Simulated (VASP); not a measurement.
# InSb3 (R3m) in VASP: single point with PBEsol+D3(BJ)

Aim: the single point of InSb3 with PBEsol+D3(BJ).

All numbers are computed with VASP 6.6.1; they aren't measurements. Logs are shortened: lines on timing, memory, paths and dates and some standing lists are left out, and cuts for length are marked.

**1. The cell of the first run**

Symmetry: R3m, No. 160, trigonal system. Conventional cell: a = 5.179 Å, b = 5.179 Å, c = 12.686 Å, α = 90.00°, β = 90.00°, γ = 120.00°. In (site symmetry 3m) has 14 Sb at 3.17 to 3.69 Å within 4.2 Å. Sb (site symmetry 3m) has 10 Sb at 3.16 to 3.66 Å and 4 In at 3.17 Å within 4.2 Å. Within 4.1 Å of Sb (site symmetry 3m) lie 10 Sb at 3.12 to 3.66 Å and 4 In at 3.17 Å. Within 4.1 Å of Sb (site symmetry 3m) lie 8 Sb at 3.12 to 3.22 Å and 6 In at 3.63 to 3.69 Å.

**2. Single point, PBEsol+D3(BJ) (atom 4 (Sb) moved +0.050 Å along Cartesian [1 1 1])**

File INCAR:

```
SYSTEM = InSb3
PREC = Accurate ; ENCUT = 520
EDIFF = 1E-6 ; ISMEAR = 0
SIGMA = 0.15 ; LREAL = .FALSE.
LASPH = .TRUE. ; NELM = 80
ALGO = Normal ; ISIF = 2
LWAVE = .FALSE. ; LCHARG = .FALSE.
GGA = PS ; IVDW = 12
NBANDS = 22
```

File KPOINTS:

```
regular mesh
0
G
  12 12 12
  0 0 0
```

File POSCAR:

```
InSb3
1.0
    0.0000000000      3.6620664019      3.6620664019
    3.6620664019      0.0000000000      3.6620664019
    3.6620664019      3.6620664019      0.0000000000
In Sb
1 3
Direct
    0.0000000000      0.0000000000      0.0000000000
    0.2500000000      0.2500000000      0.2500000000
    0.7500000000      0.7500000000      0.7500000000
    0.5039414241      0.5039414241      0.5039414241
```

Potentials or basis: VASP PAW PBE potentials, release 64 (In_d, Sb).

Command:

```
cat potpaw_PBE.64/In_d/POTCAR potpaw_PBE.64/Sb/POTCAR > POTCAR
mpirun -np 1 vasp_std > vasp.out
```

OUTCAR:

```text
SYSTEM = InSb3
   PREC = Accurate
   ENCUT = 520
   EDIFF = 1E-6
   ISMEAR = 0
   LREAL = .FALSE.
   LASPH = .TRUE.
   NELM = 80
   ISIF = 2
   GGA = PS
   IVDW = 12
 IVDW          = 12

 ion  position               nearest neighbor table
   1  0.000  0.000  0.000-   3 3.17   3 3.17   3 3.17   2 3.17   2 3.17   2 3.17   3 3.17   2 3.17
                             4 3.63   4 3.63   4 3.63   4 3.69   4 3.69   4 3.69
   2  0.250  0.250  0.250-   4 3.16   4 3.16   4 3.16   1 3.17   1 3.17   1 3.17   1 3.17   4 3.22
                             3 3.66   3 3.66   3 3.66   3 3.66   3 3.66   3 3.66
   3  0.750  0.750  0.750-   4 3.12   1 3.17   1 3.17   1 3.17   1 3.17   4 3.19   4 3.19   4 3.19
                             2 3.66   2 3.66   2 3.66   2 3.66   2 3.66   2 3.66
   4  0.504  0.504  0.504-   3 3.12   2 3.16   2 3.16   2 3.16   3 3.19   3 3.19   3 3.19   2 3.22
                             1 3.63   1 3.63   1 3.63   1 3.69   1 3.69   1 3.69

  LATTYP: Found a face centered cubic cell.
 ALAT       =     7.3241328038

  Lattice vectors:

 A1 = (   0.0000000000,   3.6620664019,   3.6620664019)
 A2 = (   3.6620664019,   0.0000000000,   3.6620664019)
 A3 = (   3.6620664019,   3.6620664019,   0.0000000000)

Analysis of symmetry for initial positions (statically):
=====================================================================
 Subroutine PRICEL returns:
 Original cell was already a primitive cell.

 Routine SETGRP: Setting up the symmetry group for a
 face centered cubic supercell.

 Subroutine GETGRP returns: Found  6 space group operations
 (whereof  6 operations were pure point group operations)
 out of a pool of 48 trial point group operations.

The static configuration has the point symmetry C_3v.

Analysis of symmetry for dynamics (positions and initial velocities):
=====================================================================
 Subroutine PRICEL returns:
 Original cell was already a primitive cell.

 Routine SETGRP: Setting up the symmetry group for a
 face centered cubic supercell.

 Subroutine GETGRP returns: Found  6 space group operations
 (whereof  6 operations were pure point group operations)
 out of a pool of 48 trial point group operations.

The dynamic configuration has the point symmetry C_3v.

 Subroutine INISYM returns: Found  6 space group operations
 (whereof  6 operations are pure point group operations),
 and found     1 'primitive' translations

----------------------------------------------------------------------------------------

                                     Primitive cell

  volume of cell :      98.2220

  direct lattice vectors                    reciprocal lattice vectors
     0.000000000  3.662066402  3.662066402    -0.136534936  0.136534936  0.136534936
     3.662066402  0.000000000  3.662066402     0.136534936 -0.136534936  0.136534936
     3.662066402  3.662066402  0.000000000     0.136534936  0.136534936 -0.136534936

  length of vectors
     5.178943972  5.178943972  5.178943972     0.236485445  0.236485445  0.236485445

  position of ions in fractional coordinates (direct lattice)
     0.000000000  0.000000000  0.000000000
     0.250000000  0.250000000  0.250000000
     0.750000000  0.750000000  0.750000000
     0.503941424  0.503941424  0.503941424

  ion indices of the primitive-cell ions
   primitive index   ion index
                 1           1
                 2           2
                 3           3
                 4           4

----------------------------------------------------------------------------------------

 KPOINTS: regular mesh

Automatic generation of k-mesh.
 Grid dimensions read from file:
 generate k-points for:   12   12   12

 Generating k-lattice:

  Cartesian coordinates                     Fractional coordinates (reciprocal lattice)
    -0.011377911  0.011377911  0.011377911     0.083333333  0.000000000  0.000000000
     0.011377911 -0.011377911  0.011377911     0.000000000  0.083333333  0.000000000
     0.011377911  0.011377911 -0.011377911     0.000000000  0.000000000  0.083333333

  Length of vectors
     0.019707120  0.019707120  0.019707120

  Shift w.r.t. Gamma in fractional coordinates (k-lattice)
     0.000000000  0.000000000  0.000000000

 Subroutine IBZKPT returns following result:
 ===========================================

 Found    189 irreducible k-points:

 Following reciprocal coordinates:
            Coordinates               Weight
  0.000000  0.000000  0.000000      1.000000
  0.083333  0.000000  0.000000      6.000000
  0.083333  0.083333  0.083333      2.000000
  0.166667  0.000000  0.000000      6.000000
  0.166667  0.166667  0.166667      2.000000
  0.250000  0.000000  0.000000      6.000000
[... 16 lines left out ...]
  0.333333  0.250000  0.333333      6.000000
  0.416667  0.083333  0.000000     12.000000
 [... further k-points ...]
   k-points           NKPTS =    189   k-points in BZ     NKDIM =    189   number of bands    NBANDS=     22
   number of dos      NEDOS =    301   number of ions     NIONS =      4
   total plane-waves  NPLWV =  64000
   dimension x,y,z NGX =    40 NGY =   40 NGZ =   40
   dimension x,y,z NGXF=    80 NGYF=   80 NGZF=   80
   ions per type =               1   3
   NGX,Y,Z   is equivalent  to a cutoff of  12.84, 12.84, 12.84 a.u.
   NGXF,Y,Z  is equivalent  to a cutoff of  25.68, 25.68, 25.68 a.u.
 SYSTEM =  InSb3
   PREC   = accura    normal or accurate (medium, high low for compatibility)
   ISTART =      0    job   : 0-new  1-cont  2-samecut
   ICHARG =      2    charge: 1-file 2-atom 10-const
   ISPIN  =      1    spin polarized calculation?
   LNONCOLLINEAR =      F non collinear calculations
   LSORBIT =      F    spin-orbit coupling
   LASPH  =      T    aspherical Exc in radial PAW
   ENCUT  =  520.0 eV  38.22 Ry    6.18 a.u.   9.63  9.63  9.63*2*pi/ulx,y,z
   NELM   =     80;   NELMIN=  2; NELMDL= -5     # of ELM steps
   EDIFF  = 0.1E-05   stopping-criterion for ELM
   LREAL  =      F    real-space projection
   EDIFFG = 0.1E-04   stopping-criterion for IOM
   NSW    =      0    number of steps for IOM
   IBRION =     -1    ionic relax: 0-MD 1-quasi-New 2-CG
   NFREE  =      0    steps in history (QN), initial steepest desc. (CG)
   ISIF   =      2    stress and relaxation
   ISYM   =      2    0-nonsym 1-usesym 2-fastsym
   POTIM  = 0.5000    time-step for ionic-motion
   TEBEG  =    0.0;   TEEND  =   0.0 temperature during run
   PSTRESS=    0.0 pullay stress
   NELECT =      28.0000    total number of electrons
   NUPDOWN=      -1.0000    fix difference up-down
   EMIN   =  10.00;   EMAX   =-10.00  energy-range for DOS
   EFERMI =   0.00;   METHOD = LEGACY
   ISMEAR =     0;   SIGMA  =   0.15  broadening in eV -4-tet -1-fermi 0-gaus
   EFERMI_NEDOS =   21; number of points for ismear=-14 and -15
   IALGO  =     38    algorithm
   IMIX   =      4    mixing-type and parameters
     AMIX     =   0.40;   BMIX     =  1.00
     AMIX_MAG =   1.60;   BMIX_MAG =  1.00
  volume/ion in A,a.u.               =      24.56       165.71
  Fermi-wavevector in a.u.,A,eV,Ry     =   1.077436  2.036058 15.794559  1.160867
  Thomas-Fermi vector in A             =   2.213347
   LORBIT       =      0    0 simple, 1 ext, 2 COOP (PROOUT), +10 PAW based schemes
   GGA     = PS    functional components
   LHFCALC =     F    Hartree Fock is set to
   AEXX    =    0.0000 exact exchange contribution
   IVDW    =    12    specifies the selected vdW correction
   LEPSILON=     F    determine dielectric tensor
   LRPA    =     F    only Hartree local field effects (RPA)
 non-spin polarized calculation
 Gauss-broadening in eV      SIGMA  =   0.15
  energy-cutoff  :      520.00
  volume of cell :       98.22
 maximum number of plane-waves:      2688
   NGX = 19   NGY = 19   NGZ = 19

 number of electron      28.0000004 magnetization

 Free energy of the ion-electron system (eV)
  ---------------------------------------------------
  ext. energy  EPLUGINS =         0.00000000
  ---------------------------------------------------
  free energy    TOTEN  =       -16.09192424 eV

  energy without entropy =      -16.06869240  energy(sigma->0) =      -16.08030832

 E-fermi :   9.1252     XC(G=0): -10.7303

 val. band max:        9.0838532594   @ k =   0.4167   0.2500   0.0000
 cond. band min:       9.1289005467   @ k =   0.0833  -0.4167  -0.2500
 fundamental gap:      0.0450472874
 Fermi energy:         9.1252056011

 k-point     1 :       0.0000    0.0000    0.0000
  band No.  band energies     occupation
      1      -5.3234      2.00000
      2      -5.3234      2.00000
      3      -5.3233      2.00000
      4      -5.2766      2.00000
      5      -5.2766      2.00000
      6      -3.8530      2.00000
[... 14 lines left out ...]
     21      16.8215      0.00000
     22      16.8244      0.00000

 k-point     2 :       0.0833    0.0000    0.0000
  band No.  band energies     occupation
      1      -5.3250      2.00000
      2      -5.3226      2.00000
      3      -5.3226      2.00000
      4      -5.2769      2.00000
      5      -5.2769      2.00000
      6      -3.7957      2.00000
[... 14 lines left out ...]
     21      16.2413      0.00000
     22      16.6677      0.00000

 k-point     3 :       0.0833    0.0833    0.0833
  band No.  band energies     occupation
      1      -5.3250      2.00000
      2      -5.3226      2.00000
      3      -5.3226      2.00000
      4      -5.2769      2.00000
      5      -5.2769      2.00000
      6      -3.7957      2.00000
[... 14 lines left out ...]
     21      16.2433      0.00000
     22      16.6661      0.00000
[... 476 lines left out ...]
 k-point    23 :       0.3333    0.2500    0.3333
  band No.  band energies     occupation
      1      -5.3418      2.00000
      2      -5.3179      2.00000
      3      -5.3157      2.00000
      4      -5.2810      2.00000
      5      -5.2770      2.00000
      6      -3.0389      2.00000
[... 14 lines left out ...]
     21      14.6664      0.00000
     22      15.0649      0.00000

 k-point    24 :       0.4167    0.0833    0.0000
  band No.  band energies     occupation
      1      -5.3476      2.00000
      2      -5.3168      2.00000
      3      -5.3142      2.00000
      4      -5.2810      2.00000
      5      -5.2775      2.00000
      6      -2.5941      2.00000
[... 14 lines left out ...]
     21      14.6228      0.00000
     22      15.7954      0.00000

 [... further k-points ...]

------------------------ aborting loop because EDIFF is reached ----------------------------------------

 Edisp (eV)   -2.04501

 E8    (eV) :    -1.4209

  FORCE on cell =-STRESS in cart. coord.  units (eV):
  Direction    XX          YY          ZZ          XY          YZ          ZX
  --------------------------------------------------------------------------------------
  -------------------------------------------------------------------------------------
  Total       0.22014     0.22014     0.22014     0.00797     0.00797     0.00797
  in kB       3.59093     3.59093     3.59093     0.12993     0.12993     0.12993
  external pressure =        3.59 kB  Pullay stress =        0.00 kB

 VOLUME and BASIS-vectors are now :
 -----------------------------------------------------------------------------
  energy-cutoff  :      520.00
  volume of cell :       98.22
      direct lattice vectors                 reciprocal lattice vectors
     0.000000000  3.662066402  3.662066402    -0.136534936  0.136534936  0.136534936
     3.662066402  0.000000000  3.662066402     0.136534936 -0.136534936  0.136534936
     3.662066402  3.662066402  0.000000000     0.136534936  0.136534936 -0.136534936

 POSITION                                       TOTAL-FORCE (eV/Angst)
 -----------------------------------------------------------------------------------
      0.00000      0.00000      0.00000         0.036848      0.036848      0.036848
      1.83103      1.83103      1.83103         0.022379      0.022379      0.022379
      5.49310      5.49310      5.49310         0.029935      0.029935      0.029935
      3.69093      3.69093      3.69093        -0.089162     -0.089162     -0.089162
 -----------------------------------------------------------------------------------
    total drift:                               -0.000029     -0.000029     -0.000029

  FREE ENERGIE OF THE ION-ELECTRON SYSTEM (eV)
  ---------------------------------------------------
  free  energy   TOTEN  =       -18.1369311731 eV

  energy  without entropy=      -18.1136993383  energy(sigma->0) =      -18.12531526
```

It took 3.8 min on 1 thread of Intel Xeon Platinum 8559C (Emerald Rapids), shared host; peak memory 0.53 GiB.

What came out:

```yaml
Free_energy: -18.1369 eV
Pressure: 0.4 GPa
Largest_force: 0.154 eV/Å
Band_gap_on_the_k_mesh: zero (bands 14 and 15 overlap by 3.30 eV)
Dispersion_energy_per_atom: -0.511 eV
```

Forces in eV/Å, atoms in the order of the input:
```
In   0.037  0.037  0.037
Sb   0.022  0.022  0.022
Sb   0.030  0.030  0.030
Sb  -0.089 -0.089 -0.089
```

Levels at points of the mesh, in eV from the Fermi level:
```
           k point  band 10  band 11  band 12  band 13  band 14  band 15  band 16  band 17  band 18  band 19
(0.00, 0.00, 0.00)    -2.76    -2.76    -2.58    -2.58    -2.51    -1.85    -0.81    -0.81    -0.81     3.41
(0.50, 0.00, 0.00)    -3.76    -3.76    -2.92    -2.91     0.04     0.22     2.18     2.18     3.15     3.16
(0.50, 0.50, 0.50)    -3.76    -3.76    -2.92    -2.92     0.03     0.23     2.17     2.17     3.17     3.17
(0.50, 0.50, 0.00)    -5.61    -5.61     0.76     1.13     1.14     1.77     2.06     2.06     2.08     4.55
```

Caveat: the cell differs from its parent crystal (atom 4 (Sb) moved +0.050 Å along Cartesian [1 1 1]); the PAW data sets were made with another functional, which shifts forces and pressure a little; spin-orbit coupling is left out, which moves the levels of the heavy elements.

The gap in the log of VASP goes by the Fermi energy; the results here count the filled bands.